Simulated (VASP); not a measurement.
# As in VASP: notebook

As is run at these levels: PBE+D3(BJ); tasks: single point.

All numbers are computed with VASP 6.6.1; they aren't measurements. Logs are shortened: lines on timing, memory, paths and dates and some standing lists are left out, and cuts for length are marked.

## 1. The cell of the first run

The cell holds a slab with vacuum, 4 atoms: a = 3.572 Å, b = 3.572 Å, c = 20.295 Å, α = 90.00°, β = 90.00°, γ = 120.00°.

## 2. Single point, PBE+D3(BJ) (layers slid over each other)

INCAR reads:

```
SYSTEM = As
PREC = Accurate
ENCUT = 400
EDIFF = 1E-6
ISMEAR = 0
SIGMA = 0.05
LREAL = .FALSE.
LASPH = .TRUE.
NELM = 120
ALGO = Normal
ISIF = 2
LWAVE = .FALSE.
LCHARG = .TRUE.
LDIPOL = .TRUE.
IDIPOL = 3
DIPOL = 0.5 0.5 0.371
GGA = PE
IVDW = 12
LELF = .TRUE.
LVHAR = .TRUE.
LVACPOTAV = .TRUE.
NBANDS = 38
GGA_COMPAT = .FALSE.
NELMDL = -8
```

KPOINTS reads:

```
regular mesh
0
G
  9 9 1
  0 0 0
```

POSCAR reads:

```
As
1.0
    3.5716243461      0.0000000000      0.0000000000
   -1.7858121731      3.0931174165      0.0000000000
    0.0000000000      0.0000000000     20.2951239530
As
4
Direct
    0.3333333333      0.6666666667      0.2217281358
    0.6666666667      0.3333333333      0.2905900940
    0.6666666667      0.5000000000      0.4517125393
    1.0000000000      0.1666666667      0.5205744975
```

Potentials or basis: VASP PAW PBE potentials, release 64 (As_d).

The run is started by

```bash
$ cat potpaw_PBE.64/As_d/POTCAR > POTCAR
$ mpirun -np 1 vasp_std > vasp.out
```

OUTCAR:

```text
SYSTEM = As
   PREC = Accurate
   ENCUT = 400
   EDIFF = 1E-6
   ISMEAR = 0
   LREAL = .FALSE.
   LASPH = .TRUE.
   NELM = 120
   ISIF = 2
   GGA = PE
   IVDW = 12
   NELMDL = -8
 IVDW          = 12

 ion  position               nearest neighbor table
   1  0.333  0.667  0.222-   2 2.49   2 2.49   2 2.49
   2  0.667  0.333  0.291-   1 2.49   1 2.49   1 2.49
   3  0.667  0.500  0.452-   4 2.49   4 2.49   4 2.49
   4  0.000  0.167  0.521-   3 2.49   3 2.49   3 2.49

  LATTYP: Found a hexagonal cell.
 ALAT       =     3.5716243461
 C/A-ratio  =     5.6823232195

  Lattice vectors:

 A1 = (   3.5716243461,   0.0000000000,   0.0000000000)
 A2 = (  -1.7858121731,   3.0931174165,   0.0000000000)
 A3 = (   0.0000000000,   0.0000000000,  20.2951239530)

Analysis of symmetry for initial positions (statically):
=====================================================================
 Subroutine PRICEL returns:
 Original cell was already a primitive cell.

 Routine SETGRP: Setting up the symmetry group for a
 hexagonal supercell.

 Subroutine GETGRP returns: Found  2 space group operations
 (whereof  1 operations were pure point group operations)
 out of a pool of 24 trial point group operations.

The static configuration has the point symmetry C_1 .
 The point group associated with its full space group is S_2 .

Analysis of symmetry for dynamics (positions and initial velocities):
=====================================================================
 Subroutine PRICEL returns:
 Original cell was already a primitive cell.

 Routine SETGRP: Setting up the symmetry group for a
 hexagonal supercell.

 Subroutine GETGRP returns: Found  2 space group operations
 (whereof  1 operations were pure point group operations)
 out of a pool of 24 trial point group operations.

The dynamic configuration has the point symmetry C_1 .
 The point group associated with its full space group is S_2 .

 Subroutine INISYM returns: Found  2 space group operations
 (whereof  1 operations are pure point group operations),
 and found     1 'primitive' translations

----------------------------------------------------------------------------------------

                                     Primitive cell

  volume of cell :     224.2094

  direct lattice vectors                    reciprocal lattice vectors
     3.571624346  0.000000000  0.000000000     0.279984652  0.161649214  0.000000000
    -1.785812173  3.093117417  0.000000000     0.000000000  0.323298429  0.000000000
     0.000000000  0.000000000 20.295123953     0.000000000  0.000000000  0.049272919

  length of vectors
     3.571624346  3.571624346 20.295123953     0.323298429  0.323298429  0.049272919

  position of ions in fractional coordinates (direct lattice)
     0.333333333  0.666666667  0.221728136
     0.666666667  0.333333333  0.290590094
     0.666666667  0.500000000  0.451712539
     1.000000000  0.166666667  0.520574498

  ion indices of the primitive-cell ions
   primitive index   ion index
                 1           1
                 2           2
                 3           3
                 4           4

----------------------------------------------------------------------------------------

 KPOINTS: regular mesh

Automatic generation of k-mesh.
 Grid dimensions read from file:
 generate k-points for:    9    9    1

 Generating k-lattice:

  Cartesian coordinates                     Fractional coordinates (reciprocal lattice)
     0.031109406  0.017961024  0.000000000     0.111111111  0.000000000  0.000000000
     0.000000000  0.035922048  0.000000000     0.000000000  0.111111111  0.000000000
     0.000000000  0.000000000  0.049272919     0.000000000  0.000000000  1.000000000

  Length of vectors
     0.035922048  0.035922048  0.049272919

  Shift w.r.t. Gamma in fractional coordinates (k-lattice)
     0.000000000  0.000000000  0.000000000

 Subroutine IBZKPT returns following result:
 ===========================================

 Found     41 irreducible k-points:

 Following reciprocal coordinates:
            Coordinates               Weight
  0.000000  0.000000  0.000000      1.000000
  0.111111 -0.000000  0.000000      2.000000
  0.000000  0.111111  0.000000      2.000000
 -0.111111  0.111111  0.000000      2.000000
  0.222222  0.000000  0.000000      2.000000
  0.000000  0.222222  0.000000      2.000000
[... 16 lines left out ...]
  0.333333  0.111111  0.000000      2.000000
 -0.111111  0.444444  0.000000      2.000000
 [... further k-points ...]
   k-points           NKPTS =     41   k-points in BZ     NKDIM =     41   number of bands    NBANDS=     38
   number of dos      NEDOS =    301   number of ions     NIONS =      4
   total plane-waves  NPLWV =  80640
   dimension x,y,z NGX =    24 NGY =   24 NGZ =  140
   dimension x,y,z NGXF=    48 NGYF=   48 NGZF=  280
   ions per type =               4
   NGX,Y,Z   is equivalent  to a cutoff of  11.17, 11.17, 11.47 a.u.
   NGXF,Y,Z  is equivalent  to a cutoff of  22.34, 22.34, 22.94 a.u.
 SYSTEM =  As
   PREC   = accura    normal or accurate (medium, high low for compatibility)
   ISTART =      0    job   : 0-new  1-cont  2-samecut
   ICHARG =      2    charge: 1-file 2-atom 10-const
   ISPIN  =      1    spin polarized calculation?
   LNONCOLLINEAR =      F non collinear calculations
   LSORBIT =      F    spin-orbit coupling
   LASPH  =      T    aspherical Exc in radial PAW
   ENCUT  =  400.0 eV  29.40 Ry    5.42 a.u.   5.82  5.82 33.10*2*pi/ulx,y,z
   NELM   =    120;   NELMIN=  2; NELMDL= -8     # of ELM steps
   EDIFF  = 0.1E-05   stopping-criterion for ELM
   LREAL  =      F    real-space projection
   EDIFFG = 0.1E-04   stopping-criterion for IOM
   NSW    =      0    number of steps for IOM
   IBRION =     -1    ionic relax: 0-MD 1-quasi-New 2-CG
   NFREE  =      0    steps in history (QN), initial steepest desc. (CG)
   ISIF   =      2    stress and relaxation
   ISYM   =      2    0-nonsym 1-usesym 2-fastsym
   POTIM  = 0.5000    time-step for ionic-motion
   TEBEG  =    0.0;   TEEND  =   0.0 temperature during run
   PSTRESS=    0.0 pullay stress
   NELECT =      60.0000    total number of electrons
   NUPDOWN=      -1.0000    fix difference up-down
   EMIN   =  10.00;   EMAX   =-10.00  energy-range for DOS
   EFERMI =   0.00;   METHOD = LEGACY
   ISMEAR =     0;   SIGMA  =   0.05  broadening in eV -4-tet -1-fermi 0-gaus
   EFERMI_NEDOS =   21; number of points for ismear=-14 and -15
   IALGO  =     38    algorithm
   IMIX   =      4    mixing-type and parameters
     AMIX     =   0.40;   BMIX     =  1.00
     AMIX_MAG =   1.60;   BMIX_MAG =  1.00
  volume/ion in A,a.u.               =      56.05       378.26
  Fermi-wavevector in a.u.,A,eV,Ry     =   1.054971  1.993607 15.142799  1.112964
  Thomas-Fermi vector in A             =   2.190152
   LORBIT       =      0    0 simple, 1 ext, 2 COOP (PROOUT), +10 PAW based schemes
   GGA     = PE    functional components
   LHFCALC =     F    Hartree Fock is set to
   AEXX    =    0.0000 exact exchange contribution
   IVDW    =    12    specifies the selected vdW correction
   LEPSILON=     F    determine dielectric tensor
   LRPA    =     F    only Hartree local field effects (RPA)
 non-spin polarized calculation
 Gauss-broadening in eV      SIGMA  =   0.05
  energy-cutoff  :      400.00
  volume of cell :      224.21
 maximum number of plane-waves:      4097
   NGX = 11   NGY = 11   NGZ = 67

 dipolmoment           0.000000      0.000000     -0.000011 electrons x Angstroem

 number of electron      60.0000033 magnetization

 dipolmoment           0.000000      0.000000      0.000004 electrons x Angstroem

 Free energy of the ion-electron system (eV)
  ---------------------------------------------------
  ext. energy  EPLUGINS =         0.00000000
  ---------------------------------------------------
  free energy    TOTEN  =       -18.57527080 eV

  energy without entropy =      -18.57527080  energy(sigma->0) =      -18.57527080

 E-fermi :  -1.5115     XC(G=0):  -4.9160

 val. band max:       -1.7633765186   @ k =  -0.2222   0.1111   0.0000
 cond. band min:      -0.9777832710   @ k =   0.3333   0.0000   0.0000
 fundamental gap:      0.7855932477
 Fermi energy:        -1.5114891341

 k-point     1 :       0.0000    0.0000    0.0000
  band No.  band energies     occupation
      1     -37.3553      2.00000
      2     -37.3549      2.00000
      3     -37.3548      2.00000
      4     -37.3547      2.00000
      5     -37.3130      2.00000
      6     -37.3128      2.00000
[... 30 lines left out ...]
     37       2.6324      0.00000
     38       2.9216      0.00000

 k-point     2 :       0.1111   -0.0000    0.0000
  band No.  band energies     occupation
      1     -37.3545      2.00000
      2     -37.3544      2.00000
      3     -37.3512      2.00000
      4     -37.3510      2.00000
      5     -37.3117      2.00000
      6     -37.3115      2.00000
[... 30 lines left out ...]
     37       2.8621      0.00000
     38       3.1253      0.00000

 k-point     3 :       0.0000    0.1111    0.0000
  band No.  band energies     occupation
      1     -37.3545      2.00000
      2     -37.3544      2.00000
      3     -37.3513      2.00000
      4     -37.3511      2.00000
      5     -37.3114      2.00000
      6     -37.3113      2.00000
[... 30 lines left out ...]
     37       2.8593      0.00000
     38       3.1287      0.00000

 k-point     4 :      -0.1111    0.1111    0.0000
  band No.  band energies     occupation
      1     -37.3548      2.00000
      2     -37.3545      2.00000
      3     -37.3510      2.00000
      4     -37.3509      2.00000
      5     -37.3122      2.00000
      6     -37.3120      2.00000
[... 30 lines left out ...]
     37       2.8630      0.00000
     38       3.1234      0.00000
[... 703 lines left out ...]
      4     -37.3311      2.00000
      5     -37.3069      2.00000
      6     -37.3065      2.00000
[... 30 lines left out ...]
     37       3.9133      0.00000
     38       4.0961      0.00000

 k-point    23 :       0.3333    0.1111    0.0000
  band No.  band energies     occupation
      1     -37.3515      2.00000
      2     -37.3514      2.00000
      3     -37.3202      2.00000
      4     -37.3200      2.00000
      5     -37.2976      2.00000
      6     -37.2972      2.00000
[... 30 lines left out ...]
     37       4.4146      0.00000
     38       4.8837      0.00000

 k-point    24 :      -0.1111    0.4444    0.0000
  band No.  band energies     occupation
      1     -37.3515      2.00000
      2     -37.3513      2.00000
      3     -37.3204      2.00000
      4     -37.3202      2.00000
      5     -37.2979      2.00000
      6     -37.2975      2.00000
[... 30 lines left out ...]
     37       4.3502      0.00000
     38       4.9290      0.00000

 [... further k-points ...]

------------------------ aborting loop because EDIFF is reached ----------------------------------------

 Edisp (eV)   -1.08994

 E8    (eV) :    -0.4755

  FORCE on cell =-STRESS in cart. coord.  units (eV):
  Direction    XX          YY          ZZ          XY          YZ          ZX
  --------------------------------------------------------------------------------------
  -------------------------------------------------------------------------------------
  Total      -0.02422     0.28000     0.77038     0.03840     0.39320    -0.25111
  in kB      -0.17310     2.00085     5.50504     0.27443     2.80974    -1.79439
  external pressure =        2.44 kB  Pullay stress =        0.00 kB

 VOLUME and BASIS-vectors are now :
 -----------------------------------------------------------------------------
  energy-cutoff  :      400.00
  volume of cell :      224.21
      direct lattice vectors                 reciprocal lattice vectors
     3.571624346  0.000000000  0.000000000     0.279984652  0.161649214  0.000000000
    -1.785812173  3.093117417  0.000000000     0.000000000  0.323298429  0.000000000
     0.000000000  0.000000000 20.295123953     0.000000000  0.000000000  0.049272919

 POSITION                                       TOTAL-FORCE (eV/Angst)
 -----------------------------------------------------------------------------------
     -0.00000      2.06208      4.50000         0.022570     -0.033684     -0.072041
      1.78581      1.03104      5.89756         0.035006     -0.057748     -0.141114
      1.48818      1.54656      9.16756        -0.035006      0.057748      0.141114
     -0.29764      0.51552     10.56512        -0.022570      0.033684      0.072041
 -----------------------------------------------------------------------------------
    total drift:                               -0.000000      0.000000      0.000569

  FREE ENERGIE OF THE ION-ELECTRON SYSTEM (eV)
  ---------------------------------------------------
  free  energy   TOTEN  =       -19.6652129826 eV

  energy  without entropy=      -19.6652129826  energy(sigma->0) =      -19.66521298

 vacuum level on the upper side and lower side of the slab         3.149         3.149
```

It took 5.5 min on 1 thread of AMD EPYC 7R13 (Zen 3), shared host; peak memory 0.33 GiB.

What came out:

```yaml
Free_energy: -19.6652 eV
Largest_force: 0.156 eV/Å
Band_gap_on_the_k_mesh: 0.79 eV (least direct gap 1.36 eV)
Dispersion_energy_per_atom: -0.272 eV
```

Forces on the atoms (eV/Å):
```
As   0.023 -0.034 -0.072
As   0.035 -0.058 -0.141
As  -0.035  0.058  0.141
As  -0.023  0.034  0.072
```

Levels at points of the mesh, in eV from the valence-band top:
```tsv
k point	band 27	band 28	band 29	band 30	band 31	band 32	band 33	band 34
(0.00, 0.00, 0.00)	-0.44	-0.38	-0.37	-0.16	1.52	2.13	3.01	3.06
```

Caveat: the cell differs from its parent crystal (layers slid over each other).

## 3. Single point, PBE+D3(BJ) (layers slid over each other)

INCAR reads:

```
SYSTEM = As
  PREC = Accurate
  ENCUT = 400
  EDIFF = 1E-6
  ISMEAR = 0
  SIGMA = 0.05
  LREAL = .FALSE.
  LASPH = .TRUE.
  NELM = 120
  ALGO = Normal
  ISIF = 2
  LWAVE = .FALSE.
  LCHARG = .FALSE.
  LDIPOL = .TRUE.
  IDIPOL = 3
  DIPOL = 0.5 0.5 0.371
  GGA = PE
  IVDW = 12
  NBANDS = 38
  GGA_COMPAT = .FALSE.
  NELMDL = -8
```

KPOINTS reads:

```
Automatic mesh
0
G
  9 9 1
  0 0 0
```

POSCAR, as its differences from that of step 2:

```diff
@@ -10,3 +10,3 @@
     0.6666666667      0.3333333333      0.2905900940
-    0.6666666667      0.5000000000      0.4517125393
-    1.0000000000      0.1666666667      0.5205744975
+    1.1666666667      0.6666666667      0.4517125393
+    1.5000000000      0.3333333333      0.5205744975
```

Potentials or basis: VASP PAW PBE potentials, release 64 (As_d).

The run is started by

```bash
$ cat potpaw_PBE.64/As_d/POTCAR > POTCAR
$ mpirun -np 1 vasp_std > vasp.out
```

Wall time 4 min (1 thread of Intel Xeon Platinum 8375C at 2.90GHz (Ice Lake), shared host); peak memory 0.37 GiB.

The run converged. Its results:

```yaml
Free_energy: -19.7667 eV
Largest_force: 0.060 eV/Å
Band_gap_on_the_k_mesh: 0.95 eV (least direct gap 1.57 eV)
Dispersion_energy_per_atom: -0.273 eV
```

Forces on the atoms (eV/Å):
```
As  -0.023 -0.009 -0.003
As  -0.028 -0.015  0.051
As   0.028  0.015 -0.051
As   0.023  0.009  0.003
```

Levels at points of the mesh, in eV from the valence-band top:
| k point | band 27 | band 28 | band 29 | band 30 | band 31 | band 32 | band 33 | band 34 |
| --- | --- | --- | --- | --- | --- | --- | --- | --- |
| (0.00, 0.00, 0.00) | -0.26 | -0.25 | -0.22 | -0.12 | 1.67 | 2.29 | 3.19 | 3.21 |

Caveat: the cell differs from its parent crystal (layers slid over each other).
